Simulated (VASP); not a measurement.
# LaHfSb3 (Pm-3m) in VASP: single point with PBE

Aim: the single point of LaHfSb3 with PBE.

Program: VASP 6.6.1. These are calculated values, not measurements. Logs are shortened: lines on timing, memory, paths and dates and some standing lists are left out, and cuts for length are marked.

**1. The cell of the first run**

The structure is cubic, space group Pm-3m (No. 221). The conventional cell has a = 5.859 Å, b = 5.859 Å, c = 5.859 Å, α = 90.00°, β = 90.00°, γ = 90.00°. Within 3.9 Å of La (site symmetry m-3m) lie 6 Sb at 2.93 Å. Hf (site symmetry m-3m) has 12 Sb at 4.14 Å and 8 La at 5.07 Å within 5.4 Å. Within 3.9 Å of Sb (site symmetry 4/mmm) lie 2 La at 2.93 Å.

**2. Single point, PBE**

The input, POSCAR:

```
LaHfSb3
1.0
    5.8585115596      0.0000000000      0.0000000000
    0.0000000000      5.8585115596      0.0000000000
    0.0000000000      0.0000000000      5.8585115596
La Hf Sb
1 1 3
Direct
    0.5000000000      0.5000000000      0.5000000000
    0.0000000000      0.0000000000      0.0000000000
    0.0000000000      0.5000000000      0.5000000000
    0.5000000000      0.0000000000      0.5000000000
    0.5000000000      0.5000000000      0.0000000000
```

The input, INCAR.step1:

```
SYSTEM = LaHfSb3
PREC = Accurate
ENCUT = 400
EDIFF = 1E-6
ISMEAR = 0
SIGMA = 0.1
LREAL = .False.
LASPH = .True.
NELM = 200
ALGO = Normal
ISIF = 2
LWAVE = .False.
LCHARG = .True.
LMAXMIX = 6
GGA = PE
NBANDS = 26
GGA_COMPAT = .False.
NEDOS = 2001
LORBIT = 11
```

The input, KPOINTS.step1:

```
Automatic mesh
0
Gamma
  6 6 6
  0 0 0
```

The input, INCAR.step2:

```
SYSTEM = LaHfSb3
PREC = Accurate
ENCUT = 400
EDIFF = 1E-6
ISMEAR = -5
SIGMA = 0.1
LREAL = .False.
LASPH = .True.
NELM = 200
ALGO = Normal
ISIF = 2
LWAVE = .False.
LCHARG = .False.
LMAXMIX = 6
GGA = PE
LORBIT = 10
NBANDS = 26
NEDOS = 2001
ICHARG = 11
GGA_COMPAT = .False.
```

The input, KPOINTS.step2:

```
Automatic mesh
0
Gamma
  9 9 9
  0 0 0
```

Potentials or basis: VASP PAW PBE potentials, release 64 (La, Hf_pv, Sb).

Started as:

```bash
$ cat potpaw_PBE.64/La/POTCAR potpaw_PBE.64/Hf_pv/POTCAR potpaw_PBE.64/Sb/POTCAR > POTCAR
$ cp INCAR.step1 INCAR
$ cp KPOINTS.step1 KPOINTS
$ mpirun -np 1 vasp_std > vasp.out
$ cp INCAR.step2 INCAR
$ cp KPOINTS.step2 KPOINTS
$ mpirun -np 1 vasp_std > vasp.out
```

OUTCAR:

```text
SYSTEM = LaHfSb3
   PREC = Accurate
   ENCUT = 400
   EDIFF = 1E-6
   ISMEAR = -5
   LREAL = .False.
   LASPH = .True.
   NELM = 200
   ISIF = 2
   GGA = PE
   LORBIT = 10
   ICHARG = 11

 ion  position               nearest neighbor table
   1  0.500  0.500  0.500-   3 2.93   4 2.93   5 2.93   5 2.93   4 2.93   3 2.93
   2  0.000  0.000  0.000-
   3  0.000  0.500  0.500-   1 2.93   1 2.93
   4  0.500  0.000  0.500-   1 2.93   1 2.93
   5  0.500  0.500  0.000-   1 2.93   1 2.93

  LATTYP: Found a simple cubic cell.
 ALAT       =     5.8585115596

  Lattice vectors:

 A1 = (   5.8585115596,   0.0000000000,   0.0000000000)
 A2 = (   0.0000000000,   5.8585115596,   0.0000000000)
 A3 = (   0.0000000000,   0.0000000000,   5.8585115596)

Analysis of symmetry for initial positions (statically):
=====================================================================
 Subroutine PRICEL returns:
 Original cell was already a primitive cell.

 Routine SETGRP: Setting up the symmetry group for a
 simple cubic supercell.

 Subroutine GETGRP returns: Found 48 space group operations
 (whereof 48 operations were pure point group operations)
 out of a pool of 48 trial point group operations.

The static configuration has the point symmetry O_h .

Analysis of symmetry for dynamics (positions and initial velocities):
=====================================================================
 Subroutine PRICEL returns:
 Original cell was already a primitive cell.

 Routine SETGRP: Setting up the symmetry group for a
 simple cubic supercell.

 Subroutine GETGRP returns: Found 48 space group operations
 (whereof 48 operations were pure point group operations)
 out of a pool of 48 trial point group operations.

The dynamic configuration has the point symmetry O_h .

 Subroutine INISYM returns: Found 48 space group operations
 (whereof 48 operations are pure point group operations),
 and found     1 'primitive' translations

----------------------------------------------------------------------------------------

                                     Primitive cell

  volume of cell :     201.0768

  direct lattice vectors                    reciprocal lattice vectors
     5.858511560  0.000000000  0.000000000     0.170691820  0.000000000  0.000000000
[... 104 lines left out ...]
   PSTRESS=    0.0 pullay stress
   NELECT =      36.0000    total number of electrons
   NUPDOWN=      -1.0000    fix difference up-down
   EMIN   =  10.00;   EMAX   =-10.00  energy-range for DOS
   EFERMI =   0.00;   METHOD = LEGACY
   ISMEAR =    -5;   SIGMA  =   0.10  broadening in eV -4-tet -1-fermi 0-gaus
   EFERMI_NEDOS =   21; number of points for ismear=-14 and -15
   IALGO  =     38    algorithm
   IMIX   =      4    mixing-type and parameters
     AMIX     =   0.40;   BMIX     =  1.00
     AMIX_MAG =   1.60;   BMIX_MAG =  1.00
  volume/ion in A,a.u.               =      40.22       271.39
  Fermi-wavevector in a.u.,A,eV,Ry     =   0.922688  1.743628 11.583372  0.851354
  Thomas-Fermi vector in A             =   2.048243
   LORBIT       =     10    0 simple, 1 ext, 2 COOP (PROOUT), +10 PAW based schemes
   GGA     = PE    functional components
   LHFCALC =     F    Hartree Fock is set to
   AEXX    =    0.0000 exact exchange contribution
   IVDW    =     0    specifies the selected vdW correction
   LEPSILON=     F    determine dielectric tensor
   LRPA    =     F    only Hartree local field effects (RPA)
 non-spin polarized calculation
 Fermi weights with tetrahedron method with Bloechl corrections
  energy-cutoff  :      400.00
  volume of cell :      201.08
 maximum number of plane-waves:      3743
 NGX is ok and might be reduce to    40

 number of electron      36.0000003 magnetization

 Free energy of the ion-electron system (eV)
  ---------------------------------------------------
  ext. energy  EPLUGINS =         0.00000000
  ---------------------------------------------------
  free energy    TOTEN  =       -21.99554496 eV

  energy without entropy =      -21.99554496  energy(sigma->0) =      -21.99554496

 E-fermi :   4.0217     XC(G=0):  -8.5679

 val. band max:        4.0756879310   @ k =   0.4444   0.3333   0.0000
 cond. band min:       4.0585424230   @ k =   0.0000   0.0000   0.0000
 fundamental gap:     -0.0171455080
 Fermi energy:         4.0217194510

 k-point     1 :       0.0000    0.0000    0.0000
  band No.  band energies     occupation
      1     -29.3555      2.00000
      2     -29.3555      2.00000
      3     -29.3555      2.00000
      4     -27.7761      2.00000
      5     -11.9167      2.00000
      6     -11.9167      2.00000
[... 685 lines left out ...]
     25       5.3724      0.00000
     26       6.7731      0.00000

 [... further k-points ...]

------------------------ aborting loop because EDIFF is reached ----------------------------------------

  FORCE on cell =-STRESS in cart. coord.  units (eV):
  Direction    XX          YY          ZZ          XY          YZ          ZX
  --------------------------------------------------------------------------------------
  -------------------------------------------------------------------------------------
  Total       -1.0833932     -1.0833932     -1.0833932      0.0000000     -0.0000000     -0.0000000
  in kB       -8.6324649     -8.6324649     -8.6324649      0.0000000     -0.0000000     -0.0000000
  external PRESSURE =      -8.6324649 kB  Pullay stress =       0.0000000 kB

 VOLUME and BASIS-vectors are now :
 -----------------------------------------------------------------------------
  energy-cutoff  :      400.00
  volume of cell :      201.08
      direct lattice vectors                 reciprocal lattice vectors
     5.858511560  0.000000000  0.000000000     0.170691820  0.000000000  0.000000000
     0.000000000  5.858511560  0.000000000     0.000000000  0.170691820  0.000000000
     0.000000000  0.000000000  5.858511560     0.000000000  0.000000000  0.170691820

 POSITION                                       TOTAL-FORCE (eV/Angst)
 -----------------------------------------------------------------------------------
      2.92926      2.92926      2.92926         0.000000      0.000000      0.000000
      0.00000      0.00000      0.00000         0.000000      0.000000      0.000000
      0.00000      2.92926      2.92926         0.000000      0.000000      0.000000
      2.92926      0.00000      2.92926         0.000000      0.000000      0.000000
      2.92926      2.92926      0.00000         0.000000      0.000000      0.000000
 -----------------------------------------------------------------------------------
    total drift:                                0.000000      0.000000     -0.000000

  FREE ENERGIE OF THE ION-ELECTRON SYSTEM (eV)
  ---------------------------------------------------
  free  energy   TOTEN  =       -21.9955449594 eV

  energy  without entropy=      -21.9955449594  energy(sigma->0) =      -21.99554496

 total charge

# of ion       s       p       d       f       tot
--------------------------------------------------
    1        2.049   5.602   1.009   0.178   8.838
    2        0.416   6.000   1.115   0.000   7.531
    3        1.213   1.179   0.014   0.000   2.406
    4        1.213   1.179   0.014   0.000   2.406
    5        1.213   1.179   0.014   0.000   2.406
--------------------------------------------------
tot          6.104  15.139   2.165   0.178  23.587
```

OUTCAR.step1:

```text
SYSTEM = LaHfSb3
   PREC = Accurate
   ENCUT = 400
   EDIFF = 1E-6
   ISMEAR = 0
   LREAL = .False.
[... 815 lines left out ...]
  ---------------------------------------------------
  free  energy   TOTEN  =       -21.9812051248 eV

  energy  without entropy=      -21.9265001980  energy(sigma->0) =      -21.95385266

 total charge

# of ion       s       p       d       f       tot
--------------------------------------------------
    1        2.051   5.612   1.018   0.190   8.871
    2        0.410   5.998   1.076   0.000   7.485
    3        1.213   1.188   0.014   0.000   2.415
    4        1.213   1.188   0.014   0.000   2.415
    5        1.213   1.188   0.014   0.000   2.415
--------------------------------------------------
tot          6.101  15.174   2.135   0.190  23.600
```

Run time: 3.8 min. Hardware: 1 thread of Intel Xeon 8481C, shared host; peak memory 0.33 GiB.

What came out:

```
Valence electrons inside the program's atomic spheres : La 8.84; Hf 7.53; Sb 2.41
```

Caveat: spin-orbit coupling is left out, which moves the levels of the heavy elements.
